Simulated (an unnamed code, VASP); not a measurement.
## One calculation of SnTe, two programs

```
CELL_PARAMETERS angstrom
4.12366 0.00000 0.00000
-2.06183 3.57120 0.00000
0.00000 0.00000 17.54265
ATOMIC_POSITIONS crystal
Sn 0.33333 0.66667 0.17700
Sn 0.66667 0.33333 0.67700
Sn 0.33333 0.66667 0.32300
Sn 0.66667 0.33333 0.82300
Te 0.33333 0.66667 0.60000
Te 0.66667 0.33333 0.10000
Te 0.33333 0.66667 0.90000
Te 0.66667 0.33333 0.40000
```

Change from the starting cell: species swapped into the GaSe type (P6_3/mmc, No. 194).

Alike in both runs: task relaxation of cell and atoms; functional PBE; k mesh 6 × 6 × 1; occupations gaussian, width 0.1 eV; no spin polarisation.

|  | VASP | unnamed code |
| --- | --- | --- |
| version | VASP 6.6.1 | unnamed code |
| potentials or method | VASP PAW PBE potentials, release 64 (Sn_d, Te), cutoff 600 eV | scalar-relativistic, plane waves, PAW |
| valence electrons in the cell | 80 | 120 |

The unnamed code gave:

| Property | Result |
| --- | --- |
| gap on the k mesh at the Fermi level, each at its own relaxed structure (eV) | 0.84 |
| relaxed volume (Å³/atom) | 45.30 |
| relaxed length of the cell vector where the two differ most in proportion (Å) | 23.585 |

**Question.** What did VASP give for the same quantities?

**Answer.** gap on the k mesh at the Fermi level, each at its own relaxed structure (eV): 0.92; relaxed volume (Å³/atom): 46.12; relaxed length of the cell vector where the two differ most in proportion (Å): 24.024.

VASP's potentials hold 80 valence electrons a cell and the unnamed code's 120, so a difference there can come from the potentials and not from the codes.

Neither program's run includes spin-orbit coupling. Noted on VASP's run: the volume moved by over 15 %.

How long it took:

- unnamed code: 149 s of wall time on 1 thread of an Arm Neoverse V1, started by `dft run input.yaml --threads 1 --pin off --max-ram 2560MiB --backend cpu --events-out ev --progress --plain --runs-dir out`.

Each time is that of a single run on a host shared with other jobs, which can slow it. The unnamed code's time covers its whole relaxation, of 14 steps. The unnamed code was a development build.
